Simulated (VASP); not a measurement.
# NiO (Fm-3m) in VASP: single point with PBE

Aim: the single point of NiO with PBE.

All numbers are computed with VASP 6.6.1; they aren't measurements. Logs are shortened: lines on timing, memory, paths and dates and some standing lists are left out, and cuts for length are marked.

**1. The cell of the first run**

It takes space group Fm-3m (No. 225, cubic). The conventional cell has a = 4.172 Å, b = 4.172 Å, c = 4.172 Å, α = 90.00°, β = 90.00°, γ = 90.00°. Within 2.8 Å of Ni (site symmetry m-3m) lie 6 O at 2.09 Å. Within 2.8 Å of O (site symmetry m-3m) lie 6 Ni at 2.09 Å.

**2. Single point, PBE**

Input file INCAR:

```
SYSTEM = NiO
ALGO = Normal
EDIFF = 1E-6
ENCUT = 600
GGA = PE
GGA_COMPAT = .FALSE.
ISIF = 2
ISMEAR = 0
LASPH = .TRUE.
LCHARG = .FALSE.
LREAL = .FALSE.
LWAVE = .FALSE.
NBANDS = 15
NELM = 120
PREC = Accurate
SIGMA = 0.02
```

Input file KPOINTS:

```
k-points
0
G
  18 18 18
  0 0 0
```

Input file POSCAR:

```
NiO
1.0
    0.0000000000      2.0859016414      2.0859016414
    2.0859016414      0.0000000000      2.0859016414
    2.0859016414      2.0859016414      0.0000000000
Ni O
1 1
Direct
    0.0000000000      0.0000000000      0.0000000000
    0.5000000000      0.5000000000      0.5000000000
```

Potentials or basis: VASP PAW PBE potentials, release 64 (Ni, O).

Run with:

```bash
$ cat potpaw_PBE.64/Ni/POTCAR potpaw_PBE.64/O/POTCAR > POTCAR
$ mpirun -np 1 vasp_std > vasp.out
```

OUTCAR:

```text
SYSTEM = NiO
   EDIFF = 1E-6
   ENCUT = 600
   GGA = PE
   ISIF = 2
   ISMEAR = 0
   LASPH = .TRUE.
   LREAL = .FALSE.
   NELM = 120
   PREC = Accurate

 ion  position               nearest neighbor table
   1  0.000  0.000  0.000-   2 2.09   2 2.09   2 2.09   2 2.09   2 2.09   2 2.09
   2  0.500  0.500  0.500-   1 2.09   1 2.09   1 2.09   1 2.09   1 2.09   1 2.09

  LATTYP: Found a face centered cubic cell.
 ALAT       =     4.1718032828

  Lattice vectors:

 A1 = (   0.0000000000,   2.0859016414,   2.0859016414)
 A2 = (   2.0859016414,   0.0000000000,   2.0859016414)
 A3 = (   2.0859016414,   2.0859016414,   0.0000000000)

Analysis of symmetry for initial positions (statically):
=====================================================================
 Subroutine PRICEL returns:
 Original cell was already a primitive cell.

 Routine SETGRP: Setting up the symmetry group for a
 face centered cubic supercell.

 Subroutine GETGRP returns: Found 48 space group operations
 (whereof 48 operations were pure point group operations)
 out of a pool of 48 trial point group operations.

The static configuration has the point symmetry O_h .

Analysis of symmetry for dynamics (positions and initial velocities):
=====================================================================
 Subroutine PRICEL returns:
 Original cell was already a primitive cell.

 Routine SETGRP: Setting up the symmetry group for a
 face centered cubic supercell.

 Subroutine GETGRP returns: Found 48 space group operations
 (whereof 48 operations were pure point group operations)
 out of a pool of 48 trial point group operations.

The dynamic configuration has the point symmetry O_h .

 Subroutine INISYM returns: Found 48 space group operations
 (whereof 48 operations are pure point group operations),
 and found     1 'primitive' translations

----------------------------------------------------------------------------------------

                                     Primitive cell

  volume of cell :      18.1515

  direct lattice vectors                    reciprocal lattice vectors
     0.000000000  2.085901641  2.085901641    -0.239704495  0.239704495  0.239704495
     2.085901641  0.000000000  2.085901641     0.239704495 -0.239704495  0.239704495
     2.085901641  2.085901641  0.000000000     0.239704495  0.239704495 -0.239704495

  length of vectors
     2.949910391  2.949910391  2.949910391     0.415180364  0.415180364  0.415180364

  position of ions in fractional coordinates (direct lattice)
     0.000000000  0.000000000  0.000000000
     0.500000000  0.500000000  0.500000000

  ion indices of the primitive-cell ions
   primitive index   ion index
                 1           1
                 2           2

----------------------------------------------------------------------------------------

 KPOINTS: k-points

Automatic generation of k-mesh.
 Grid dimensions read from file:
 generate k-points for:   18   18   18

 Generating k-lattice:

  Cartesian coordinates                     Fractional coordinates (reciprocal lattice)
    -0.013316916  0.013316916  0.013316916     0.055555556  0.000000000  0.000000000
     0.013316916 -0.013316916  0.013316916     0.000000000  0.055555556  0.000000000
     0.013316916  0.013316916 -0.013316916     0.000000000  0.000000000  0.055555556

  Length of vectors
     0.023065576  0.023065576  0.023065576

  Shift w.r.t. Gamma in fractional coordinates (k-lattice)
     0.000000000  0.000000000  0.000000000

 Subroutine IBZKPT returns following result:
 ===========================================

 Found    195 irreducible k-points:

 Following reciprocal coordinates:
            Coordinates               Weight
  0.000000  0.000000  0.000000      1.000000
  0.055556  0.000000  0.000000      8.000000
  0.111111  0.000000  0.000000      8.000000
  0.166667  0.000000  0.000000      8.000000
  0.222222  0.000000  0.000000      8.000000
  0.277778  0.000000  0.000000      8.000000
[... 16 lines left out ...]
 -0.277778  0.055556  0.000000     24.000000
 -0.222222  0.055556  0.000000     24.000000
 [... further k-points ...]
   k-points           NKPTS =    195   k-points in BZ     NKDIM =    195   number of bands    NBANDS=     15
   number of dos      NEDOS =    301   number of ions     NIONS =      2
   total plane-waves  NPLWV =  13824
   dimension x,y,z NGX =    24 NGY =   24 NGZ =   24
   dimension x,y,z NGXF=    48 NGYF=   48 NGZF=   48
   ions per type =               1   1
   NGX,Y,Z   is equivalent  to a cutoff of  13.53, 13.53, 13.53 a.u.
   NGXF,Y,Z  is equivalent  to a cutoff of  27.05, 27.05, 27.05 a.u.
 SYSTEM =  NiO
   PREC   = accura    normal or accurate (medium, high low for compatibility)
   ISTART =      0    job   : 0-new  1-cont  2-samecut
   ICHARG =      2    charge: 1-file 2-atom 10-const
   ISPIN  =      1    spin polarized calculation?
   LNONCOLLINEAR =      F non collinear calculations
   LSORBIT =      F    spin-orbit coupling
   LASPH  =      T    aspherical Exc in radial PAW
   ENCUT  =  600.0 eV  44.10 Ry    6.64 a.u.   5.89  5.89  5.89*2*pi/ulx,y,z
   NELM   =    120;   NELMIN=  2; NELMDL= -5     # of ELM steps
   EDIFF  = 0.1E-05   stopping-criterion for ELM
   LREAL  =      F    real-space projection
   EDIFFG = 0.1E-04   stopping-criterion for IOM
   NSW    =      0    number of steps for IOM
   IBRION =     -1    ionic relax: 0-MD 1-quasi-New 2-CG
   NFREE  =      0    steps in history (QN), initial steepest desc. (CG)
   ISIF   =      2    stress and relaxation
   ISYM   =      2    0-nonsym 1-usesym 2-fastsym
   POTIM  = 0.5000    time-step for ionic-motion
   TEBEG  =    0.0;   TEEND  =   0.0 temperature during run
   PSTRESS=    0.0 pullay stress
   NELECT =      16.0000    total number of electrons
   NUPDOWN=      -1.0000    fix difference up-down
   EMIN   =  10.00;   EMAX   =-10.00  energy-range for DOS
   EFERMI =   0.00;   METHOD = LEGACY
   ISMEAR =     0;   SIGMA  =   0.02  broadening in eV -4-tet -1-fermi 0-gaus
   EFERMI_NEDOS =   21; number of points for ismear=-14 and -15
   IALGO  =     38    algorithm
   IMIX   =      4    mixing-type and parameters
     AMIX     =   0.40;   BMIX     =  1.00
     AMIX_MAG =   1.60;   BMIX_MAG =  1.00
  volume/ion in A,a.u.               =       9.08        61.25
  Fermi-wavevector in a.u.,A,eV,Ry     =   1.569680  2.966264 33.523312  2.463894
  Thomas-Fermi vector in A             =   2.671526
   LORBIT       =      0    0 simple, 1 ext, 2 COOP (PROOUT), +10 PAW based schemes
   GGA     = PE    functional components
   LHFCALC =     F    Hartree Fock is set to
   AEXX    =    0.0000 exact exchange contribution
   IVDW    =     0    specifies the selected vdW correction
   LEPSILON=     F    determine dielectric tensor
   LRPA    =     F    only Hartree local field effects (RPA)
 non-spin polarized calculation
 Gauss-broadening in eV      SIGMA  =   0.02
  energy-cutoff  :      600.00
  volume of cell :       18.15
 maximum number of plane-waves:       620
   NGX = 11   NGY = 11   NGZ = 11

 number of electron      16.0000001 magnetization

 Free energy of the ion-electron system (eV)
  ---------------------------------------------------
  ext. energy  EPLUGINS =         0.00000000
  ---------------------------------------------------
  free energy    TOTEN  =       -11.37769727 eV

  energy without entropy =      -11.37701079  energy(sigma->0) =      -11.37735403

 E-fermi :   7.9036     XC(G=0): -12.7055

 val. band max:        7.9014773051   @ k =  -0.3889   0.4444   0.1667
 cond. band min:       7.9051606046   @ k =   0.2222   0.0556   0.0000
 fundamental gap:      0.0036832995
 Fermi energy:         7.9036261454

 k-point     1 :       0.0000    0.0000    0.0000
  band No.  band energies     occupation
      1     -12.5635      2.00000
      2       4.7937      2.00000
      3       4.7937      2.00000
      4       4.7937      2.00000
      5       6.0491      2.00000
      6       6.0491      2.00000
      7       6.0491      2.00000
      8       6.3752      2.00000
      9       6.3752      2.00000
     10       9.5773      0.00000
     11      25.7810      0.00000
     12      27.0511      0.00000
     13      27.0511      0.00000
     14      27.0511      0.00000
     15      30.5736      0.00000

 k-point     2 :       0.0556    0.0000    0.0000
  band No.  band energies     occupation
      1     -12.5286      2.00000
      2       4.4963      2.00000
      3       4.6211      2.00000
      4       4.6211      2.00000
      5       6.0866      2.00000
      6       6.0866      2.00000
      7       6.1368      2.00000
      8       6.5469      2.00000
      9       6.5469      2.00000
     10       9.8022      0.00000
     11      24.9147      0.00000
     12      26.9510      0.00000
     13      26.9510      0.00000
     14      27.5587      0.00000
     15      30.2455      0.00000

 k-point     3 :       0.1111    0.0000    0.0000
  band No.  band energies     occupation
      1     -12.4264      2.00000
      2       3.8214      2.00000
      3       4.2523      2.00000
      4       4.2523      2.00000
      5       6.1629      2.00000
      6       6.1629      2.00000
      7       6.2819      2.00000
      8       6.9460      2.00000
      9       6.9460      2.00000
     10      10.3766      0.00000
     11      23.5324      0.00000
     12      26.5659      0.00000
     13      26.5659      0.00000
     14      28.0069      0.00000
     15      29.8105      0.00000

 k-point     4 :       0.1667    0.0000    0.0000
  band No.  band energies     occupation
      1     -12.2648      2.00000
      2       3.0080      2.00000
      3       3.8440      2.00000
      4       3.8441      2.00000
      5       6.2681      2.00000
      6       6.2681      2.00000
      7       6.4233      2.00000
      8       7.4159      2.00000
      9       7.4159      2.00000
     10      11.1203      0.00000
     11      22.1365      0.00000
     12      25.8382      0.00000
     13      25.8382      0.00000
     14      28.2509      0.00000
     15      29.7765      0.00000
[... 307 lines left out ...]
 k-point    22 :      -0.3333    0.0556    0.0000
  band No.  band energies     occupation
      1     -11.5059      2.00000
      2       0.5364      2.00000
      3       2.7197      2.00000
      4       2.7989      2.00000
      5       6.6570      2.00000
      6       6.7274      2.00000
      7       7.0081      2.00000
      8       8.5020      0.00000
      9       8.9571      0.00000
     10      13.4117      0.00000
     11      18.6807      0.00000
     12      22.6018      0.00000
     13      23.1174      0.00000
     14      29.4663      0.00000
     15      31.0260      0.00000

 k-point    23 :      -0.2778    0.0556    0.0000
  band No.  band energies     occupation
      1     -11.7274      2.00000
      2       1.1430      2.00000
      3       2.9449      2.00000
      4       3.0733      2.00000
      5       6.5213      2.00000
      6       6.6049      2.00000
      7       6.8576      2.00000
      8       8.1302      0.00000
      9       8.6682      0.00000
     10      12.9323      0.00000
     11      19.4419      0.00000
     12      23.1967      0.00000
     13      23.8796      0.00000
     14      29.2404      0.00000
     15      30.0692      0.00000

 k-point    24 :      -0.2222    0.0556    0.0000
  band No.  band energies     occupation
      1     -11.9593      2.00000
      2       1.8575      2.00000
      3       3.2357      2.00000
      4       3.4160      2.00000
      5       6.3814      2.00000
      6       6.4793      2.00000
      7       6.6996      2.00000
      8       7.7083      2.00000
      9       8.2914      0.00000
     10      12.2792      0.00000
     11      20.4662      0.00000
     12      23.8907      0.00000
     13      24.8291      0.00000
     14      29.0555      0.00000
     15      29.2597      0.00000

 [... further k-points ...]

------------------------ aborting loop because EDIFF is reached ----------------------------------------

  FORCE on cell =-STRESS in cart. coord.  units (eV):
  Direction    XX          YY          ZZ          XY          YZ          ZX
  --------------------------------------------------------------------------------------
  -------------------------------------------------------------------------------------
  Total       -0.2043497     -0.2043497     -0.2043497      0.0000000     -0.0000000      0.0000000
  in kB      -18.0373693    -18.0373693    -18.0373693      0.0000000     -0.0000000      0.0000000
  external PRESSURE =     -18.0373693 kB  Pullay stress =       0.0000000 kB

 VOLUME and BASIS-vectors are now :
 -----------------------------------------------------------------------------
  energy-cutoff  :      600.00
  volume of cell :       18.15
      direct lattice vectors                 reciprocal lattice vectors
     0.000000000  2.085901641  2.085901641    -0.239704495  0.239704495  0.239704495
     2.085901641  0.000000000  2.085901641     0.239704495 -0.239704495  0.239704495
     2.085901641  2.085901641  0.000000000     0.239704495  0.239704495 -0.239704495

 POSITION                                       TOTAL-FORCE (eV/Angst)
 -----------------------------------------------------------------------------------
      0.00000      0.00000      0.00000         0.000000      0.000000      0.000000
      2.08590      2.08590      2.08590        -0.000000     -0.000000     -0.000000
 -----------------------------------------------------------------------------------
    total drift:                                0.000000     -0.000000     -0.000000

  FREE ENERGIE OF THE ION-ELECTRON SYSTEM (eV)
  ---------------------------------------------------
  free  energy   TOTEN  =       -11.3776972697 eV

  energy  without entropy=      -11.3770107896  energy(sigma->0) =      -11.37735403
```

It took 26 s on 1 thread of Intel Xeon 8481C, shared host; peak memory 0.19 GiB.

Results:

| Property | Result |
| --- | --- |
| Free energy | -11.3777 eV |
| Pressure | -1.8 GPa |
| Band gap on the k mesh | zero (bands 8 and 9 overlap by 2.83 eV) |

Levels at points of the mesh, in eV from the Fermi level:
```
           k point  band 6  band 7  band 8  band 9  band 10  band 11
(0.00, 0.00, 0.00)   -1.85   -1.85   -1.53   -1.53     1.67    17.88
(0.50, 0.00, 0.00)   -1.03   -0.66    1.30    1.30     5.69    10.11
(0.50, 0.50, 0.00)   -1.13   -0.76   -0.76   -0.61     6.47    10.59
```

Caveat: the run has no spin polarisation; semilocal functionals often make such compounds metallic where correlation or magnetic order opens a gap, which also shifts bond lengths. Spin polarisation is off, so any magnetic state and its effect on volume and gap are missing.
